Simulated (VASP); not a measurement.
# TaBr (F-43m) in VASP: single point with PBE

Aim: the single point of TaBr with PBE.

Everything below comes from runs of VASP 6.6.1. Logs are shortened: lines on timing, memory, paths and dates and some standing lists are left out, and cuts for length are marked.

### Step 1. The cell of the first run

It takes space group F-43m (No. 216, cubic). Conventional cell: a = 6.098 Å, b = 6.098 Å, c = 6.098 Å, α = 90.00°, β = 90.00°, γ = 90.00°. Within 3.5 Å of Ta (site symmetry -43m) lie 4 Br at 2.64 Å. Within 3.5 Å of Br (site symmetry -43m) lie 4 Ta at 2.64 Å.

The cell was generated, and may not be a known phase.

### Step 2. Single point, PBE

Contents of INCAR:

```
  PREC = Accurate
  ENCUT = 500
  EDIFF = 1E-6
  ISMEAR = 0
  SIGMA = 0.1
  LREAL = False
  LASPH = True
  NELM = 120
  ALGO = Normal
  ISIF = 2
  LWAVE = False
  LCHARG = True
  GGA = PE
  LELF = True
  LVHAR = True
  NBANDS = 16
  GGA_COMPAT = False
```

Contents of KPOINTS:

```
regular mesh
0
Gamma
  6 6 6
```

Contents of POSCAR:

```
TaBr
1.0
    0.0000000000      3.0490005200      3.0490005200
    3.0490005200      0.0000000000      3.0490005200
    3.0490005200      3.0490005200      0.0000000000
Ta Br
1 1
Direct
    0.0000000000      0.0000000000      0.0000000000
    0.7500000000      0.7500000000      0.7500000000
```

Potentials or basis: VASP PAW PBE potentials, release 64 (Ta_pv, Br).

Launch:

```
$ cat potpaw_PBE.64/Ta_pv/POTCAR potpaw_PBE.64/Br/POTCAR > POTCAR
$ mpirun -np 1 vasp_std > vasp.out
```

OUTCAR:

```text
PREC = Accurate
   ENCUT = 500
   EDIFF = 1E-6
   ISMEAR = 0
   LREAL = False
   LASPH = True
   NELM = 120
   ISIF = 2
   GGA = PE

 ion  position               nearest neighbor table
   1  0.000  0.000  0.000-   2 2.64   2 2.64   2 2.64   2 2.64
   2  0.750  0.750  0.750-   1 2.64   1 2.64   1 2.64   1 2.64

  LATTYP: Found a face centered cubic cell.
 ALAT       =     6.0980010400

  Lattice vectors:

 A1 = (   0.0000000000,   3.0490005200,   3.0490005200)
 A2 = (   3.0490005200,   0.0000000000,   3.0490005200)
 A3 = (   3.0490005200,   3.0490005200,   0.0000000000)

Analysis of symmetry for initial positions (statically):
=====================================================================
 Subroutine PRICEL returns:
 Original cell was already a primitive cell.

 Routine SETGRP: Setting up the symmetry group for a
 face centered cubic supercell.

 Subroutine GETGRP returns: Found 24 space group operations
 (whereof 24 operations were pure point group operations)
 out of a pool of 48 trial point group operations.

The static configuration has the point symmetry T_d .

Analysis of symmetry for dynamics (positions and initial velocities):
=====================================================================
 Subroutine PRICEL returns:
 Original cell was already a primitive cell.

 Routine SETGRP: Setting up the symmetry group for a
 face centered cubic supercell.

 Subroutine GETGRP returns: Found 24 space group operations
 (whereof 24 operations were pure point group operations)
 out of a pool of 48 trial point group operations.

The dynamic configuration has the point symmetry T_d .

 Subroutine INISYM returns: Found 24 space group operations
 (whereof 24 operations are pure point group operations),
 and found     1 'primitive' translations

----------------------------------------------------------------------------------------

                                     Primitive cell

  volume of cell :      56.6895

  direct lattice vectors                    reciprocal lattice vectors
     0.000000000  3.049000520  3.049000520    -0.163988165  0.163988165  0.163988165
     3.049000520  0.000000000  3.049000520     0.163988165 -0.163988165  0.163988165
     3.049000520  3.049000520  0.000000000     0.163988165  0.163988165 -0.163988165

  length of vectors
     4.311937887  4.311937887  4.311937887     0.284035833  0.284035833  0.284035833

  position of ions in fractional coordinates (direct lattice)
     0.000000000  0.000000000  0.000000000
     0.750000000  0.750000000  0.750000000

  ion indices of the primitive-cell ions
   primitive index   ion index
                 1           1
                 2           2

----------------------------------------------------------------------------------------

 KPOINTS: regular mesh

Automatic generation of k-mesh.
 Grid dimensions read from file:
 generate k-points for:    6    6    6

 Generating k-lattice:

  Cartesian coordinates                     Fractional coordinates (reciprocal lattice)
    -0.027331361  0.027331361  0.027331361     0.166666667  0.000000000  0.000000000
     0.027331361 -0.027331361  0.027331361     0.000000000  0.166666667  0.000000000
     0.027331361  0.027331361 -0.027331361     0.000000000  0.000000000  0.166666667

  Length of vectors
     0.047339306  0.047339306  0.047339306

  Shift w.r.t. Gamma in fractional coordinates (k-lattice)
     0.000000000  0.000000000  0.000000000

 Subroutine IBZKPT returns following result:
 ===========================================

 Found     16 irreducible k-points:

 Following reciprocal coordinates:
            Coordinates               Weight
  0.000000  0.000000  0.000000      1.000000
  0.166667  0.000000  0.000000      8.000000
  0.333333  0.000000  0.000000      8.000000
  0.500000  0.000000  0.000000      4.000000
  0.166667  0.166667  0.000000      6.000000
  0.333333  0.166667  0.000000     24.000000
[... 8 lines left out ...]
 -0.333333  0.333333  0.166667     24.000000
 -0.333333  0.500000  0.166667     12.000000
   k-points           NKPTS =     16   k-points in BZ     NKDIM =     16   number of bands    NBANDS=     16
   number of dos      NEDOS =    301   number of ions     NIONS =      2
   total plane-waves  NPLWV =  32768
   dimension x,y,z NGX =    32 NGY =   32 NGZ =   32
   dimension x,y,z NGXF=    64 NGYF=   64 NGZF=   64
   ions per type =               1   1
   NGX,Y,Z   is equivalent  to a cutoff of  12.34, 12.34, 12.34 a.u.
   NGXF,Y,Z  is equivalent  to a cutoff of  24.68, 24.68, 24.68 a.u.
 SYSTEM =  unknown system
   PREC   = accura    normal or accurate (medium, high low for compatibility)
   ISTART =      0    job   : 0-new  1-cont  2-samecut
   ICHARG =      2    charge: 1-file 2-atom 10-const
   ISPIN  =      1    spin polarized calculation?
   LNONCOLLINEAR =      F non collinear calculations
   LSORBIT =      F    spin-orbit coupling
   LASPH  =      T    aspherical Exc in radial PAW
   ENCUT  =  500.0 eV  36.75 Ry    6.06 a.u.   7.86  7.86  7.86*2*pi/ulx,y,z
   NELM   =    120;   NELMIN=  2; NELMDL= -5     # of ELM steps
   EDIFF  = 0.1E-05   stopping-criterion for ELM
   LREAL  =      F    real-space projection
   EDIFFG = 0.1E-04   stopping-criterion for IOM
   NSW    =      0    number of steps for IOM
   IBRION =     -1    ionic relax: 0-MD 1-quasi-New 2-CG
   NFREE  =      0    steps in history (QN), initial steepest desc. (CG)
   ISIF   =      2    stress and relaxation
   ISYM   =      2    0-nonsym 1-usesym 2-fastsym
   POTIM  = 0.5000    time-step for ionic-motion
   TEBEG  =    0.0;   TEEND  =   0.0 temperature during run
   PSTRESS=    0.0 pullay stress
   NELECT =      18.0000    total number of electrons
   NUPDOWN=      -1.0000    fix difference up-down
   EMIN   =  10.00;   EMAX   =-10.00  energy-range for DOS
   EFERMI =   0.00;   METHOD = LEGACY
   ISMEAR =     0;   SIGMA  =   0.10  broadening in eV -4-tet -1-fermi 0-gaus
   EFERMI_NEDOS =   21; number of points for ismear=-14 and -15
   IALGO  =     38    algorithm
   IMIX   =      4    mixing-type and parameters
     AMIX     =   0.40;   BMIX     =  1.00
     AMIX_MAG =   1.60;   BMIX_MAG =  1.00
  volume/ion in A,a.u.               =      28.34       191.28
  Fermi-wavevector in a.u.,A,eV,Ry     =   1.116859  2.110557 16.971540  1.247373
  Thomas-Fermi vector in A             =   2.253476
   LORBIT       =      0    0 simple, 1 ext, 2 COOP (PROOUT), +10 PAW based schemes
   GGA     = PE    functional components
   LHFCALC =     F    Hartree Fock is set to
   AEXX    =    0.0000 exact exchange contribution
   IVDW    =     0    specifies the selected vdW correction
   LEPSILON=     F    determine dielectric tensor
   LRPA    =     F    only Hartree local field effects (RPA)
 non-spin polarized calculation
 Gauss-broadening in eV      SIGMA  =   0.10
  energy-cutoff  :      500.00
  volume of cell :       56.69
 maximum number of plane-waves:      1459
   NGX = 15   NGY = 15   NGZ = 15

 number of electron      18.0000000 magnetization

 Free energy of the ion-electron system (eV)
  ---------------------------------------------------
  ext. energy  EPLUGINS =         0.00000000
  ---------------------------------------------------
  free energy    TOTEN  =       -10.27244164 eV

  energy without entropy =      -10.25813781  energy(sigma->0) =      -10.26528972

 E-fermi :   3.8460     XC(G=0):  -9.4680

 val. band max:        3.8242176326   @ k =   0.1667   0.1667   0.0000
 cond. band min:       3.8828271241   @ k =   0.5000   0.0000   0.0000
 fundamental gap:      0.0586094915
 Fermi energy:         3.8459572698

 k-point     1 :       0.0000    0.0000    0.0000
  band No.  band energies     occupation
      1     -31.4926      2.00000
      2     -31.4926      2.00000
      3     -31.4926      2.00000
      4     -14.4424      2.00000
      5      -2.6848      2.00000
      6      -2.6848      2.00000
[... 8 lines left out ...]
     15       9.3885      0.00000
     16       9.3885      0.00000

 k-point     2 :       0.1667    0.0000    0.0000
  band No.  band energies     occupation
      1     -31.4996      2.00000
      2     -31.4935      2.00000
      3     -31.4935      2.00000
      4     -14.3732      2.00000
      5      -2.9899      2.00000
      6      -2.6357      2.00000
[... 8 lines left out ...]
     15       9.6355      0.00000
     16       9.6355      0.00000

 k-point     3 :       0.3333    0.0000    0.0000
  band No.  band energies     occupation
      1     -31.5136      2.00000
      2     -31.4955      2.00000
      3     -31.4955      2.00000
      4     -14.2338      2.00000
      5      -3.3904      2.00000
      6      -2.5450      2.00000
[... 8 lines left out ...]
     15      10.4502      0.00000
     16      10.4502      0.00000

 k-point     4 :       0.5000    0.0000    0.0000
  band No.  band energies     occupation
      1     -31.5206      2.00000
      2     -31.4965      2.00000
      3     -31.4965      2.00000
      4     -14.1635      2.00000
      5      -3.5222      2.00000
      6      -2.5042      2.00000
[... 8 lines left out ...]
     15      10.9310      0.00000
     16      10.9310      0.00000

 k-point     5 :       0.1667    0.1667    0.0000
  band No.  band energies     occupation
      1     -31.4999      2.00000
      2     -31.4949      2.00000
      3     -31.4949      2.00000
      4     -14.3502      2.00000
      5      -3.0904      2.00000
      6      -2.6070      2.00000
[... 8 lines left out ...]
     15       9.7211      0.00000
     16       9.7211      0.00000

 k-point     6 :       0.3333    0.1667    0.0000
  band No.  band energies     occupation
      1     -31.5104      2.00000
      2     -31.4972      2.00000
      3     -31.4970      2.00000
      4     -14.2342      2.00000
      5      -3.3744      2.00000
      6      -2.5781      2.00000
[... 8 lines left out ...]
     15       9.8015      0.00000
     16      10.4116      0.00000

 k-point     7 :       0.5000    0.1667    0.0000
  band No.  band energies     occupation
      1     -31.5186      2.00000
      2     -31.5001      2.00000
      3     -31.4978      2.00000
      4     -14.1408      2.00000
      5      -3.4378      2.00000
      6      -2.6578      2.00000
[... 8 lines left out ...]
     15      10.0554      0.00000
     16      10.8798      0.00000

 k-point     8 :      -0.3333    0.1667    0.0000
  band No.  band energies     occupation
      1     -31.5164      2.00000
      2     -31.5007      2.00000
      3     -31.4965      2.00000
      4     -14.1642      2.00000
      5      -3.3774      2.00000
      6      -2.6937      2.00000
[... 8 lines left out ...]
     15       9.9019      0.00000
     16      10.6036      0.00000

 k-point     9 :      -0.1667    0.1667    0.0000
  band No.  band energies     occupation
      1     -31.5068      2.00000
      2     -31.4975      2.00000
      3     -31.4943      2.00000
      4     -14.2806      2.00000
      5      -3.2289      2.00000
      6      -2.6353      2.00000
[... 8 lines left out ...]
     15       9.2896      0.00000
     16      10.0328      0.00000

 k-point    10 :       0.3333    0.3333    0.0000
  band No.  band energies     occupation
      1     -31.5145      2.00000
      2     -31.4995      2.00000
      3     -31.4995      2.00000
      4     -14.1646      2.00000
      5      -3.5963      2.00000
      6      -2.4271      2.00000
[... 8 lines left out ...]
     15      11.1338      0.00000
     16      11.1338      0.00000

 k-point    11 :       0.5000    0.3333    0.0000
  band No.  band energies     occupation
      1     -31.5189      2.00000
      2     -31.5030      2.00000
      3     -31.5005      2.00000
      4     -14.0947      2.00000
      5      -3.5925      2.00000
      6      -2.5273      2.00000
[... 8 lines left out ...]
     15      10.6100      0.00000
     16      11.3650      0.00000

 k-point    12 :      -0.3333    0.3333    0.0000
  band No.  band energies     occupation
      1     -31.5172      2.00000
      2     -31.5063      2.00000
      3     -31.4990      2.00000
      4     -14.0947      2.00000
      5      -3.3107      2.00000
      6      -2.8662      2.00000
[... 8 lines left out ...]
     15      10.3229      0.00000
     16      10.8160      0.00000

 k-point    13 :       0.5000    0.5000    0.0000
  band No.  band energies     occupation
      1     -31.5218      2.00000
      2     -31.5018      2.00000
      3     -31.5018      2.00000
      4     -14.0712      2.00000
      5      -3.7591      2.00000
      6      -2.3222      2.00000
[... 8 lines left out ...]
     15      10.8346      0.00000
     16      12.6979      0.00000

 k-point    14 :       0.5000    0.3333    0.1667
  band No.  band energies     occupation
      1     -31.5155      2.00000
      2     -31.5025      2.00000
      3     -31.4984      2.00000
      4     -14.1412      2.00000
      5      -3.4245      2.00000
      6      -2.6875      2.00000
[... 8 lines left out ...]
     15       9.5361      0.00000
     16      11.1084      0.00000

 k-point    15 :      -0.3333    0.3333    0.1667
  band No.  band energies     occupation
      1     -31.5176      2.00000
      2     -31.5050      2.00000
      3     -31.4998      2.00000
      4     -14.0947      2.00000
      5      -3.3032      2.00000
      6      -2.8877      2.00000
[... 8 lines left out ...]
     15       9.4431      0.00000
     16      11.0303      0.00000

 k-point    16 :      -0.3333    0.5000    0.1667
  band No.  band energies     occupation
      1     -31.5189      2.00000
      2     -31.5047      2.00000
      3     -31.5018      2.00000
      4     -14.0715      2.00000
      5      -3.4774      2.00000
      6      -2.7142      2.00000
[... 8 lines left out ...]
     15      10.2130      0.00000
     16      10.7069      0.00000

------------------------ aborting loop because EDIFF is reached ----------------------------------------

  FORCE on cell =-STRESS in cart. coord.  units (eV):
  Direction    XX          YY          ZZ          XY          YZ          ZX
  --------------------------------------------------------------------------------------
  -------------------------------------------------------------------------------------
  Total       -3.1537630     -3.1537630     -3.1537630     -0.0000000     -0.0000000      0.0000000
  in kB      -89.1327170    -89.1327170    -89.1327170     -0.0000000     -0.0000000      0.0000000
  external PRESSURE =     -89.1327170 kB  Pullay stress =       0.0000000 kB

 VOLUME and BASIS-vectors are now :
 -----------------------------------------------------------------------------
  energy-cutoff  :      500.00
  volume of cell :       56.69
      direct lattice vectors                 reciprocal lattice vectors
     0.000000000  3.049000520  3.049000520    -0.163988165  0.163988165  0.163988165
     3.049000520  0.000000000  3.049000520     0.163988165 -0.163988165  0.163988165
     3.049000520  3.049000520  0.000000000     0.163988165  0.163988165 -0.163988165

 POSITION                                       TOTAL-FORCE (eV/Angst)
 -----------------------------------------------------------------------------------
      0.00000      0.00000      0.00000         0.000000     -0.000000     -0.000000
      4.57350      4.57350      4.57350        -0.000000      0.000000      0.000000
 -----------------------------------------------------------------------------------
    total drift:                                0.000000      0.000000      0.000000

  FREE ENERGIE OF THE ION-ELECTRON SYSTEM (eV)
  ---------------------------------------------------
  free  energy   TOTEN  =       -10.2724416381 eV

  energy  without entropy=      -10.2581378078  energy(sigma->0) =      -10.26528972
```

Run time: 26 s. Hardware: 1 thread of Intel Xeon 8259CL, shared host; peak memory 0.17 GiB.

What came out:

| Property | Result |
| --- | --- |
| Free energy | -10.2724 eV |
| Pressure | -8.9 GPa |
| Band gap on the k mesh | zero (bands 9 and 10 overlap by 0.72 eV) |

Caveat: the cell stands under tension; spin-orbit coupling is left out, which moves the levels of the heavy elements.

The gap in the log of VASP goes by the Fermi energy; the results here count the filled bands.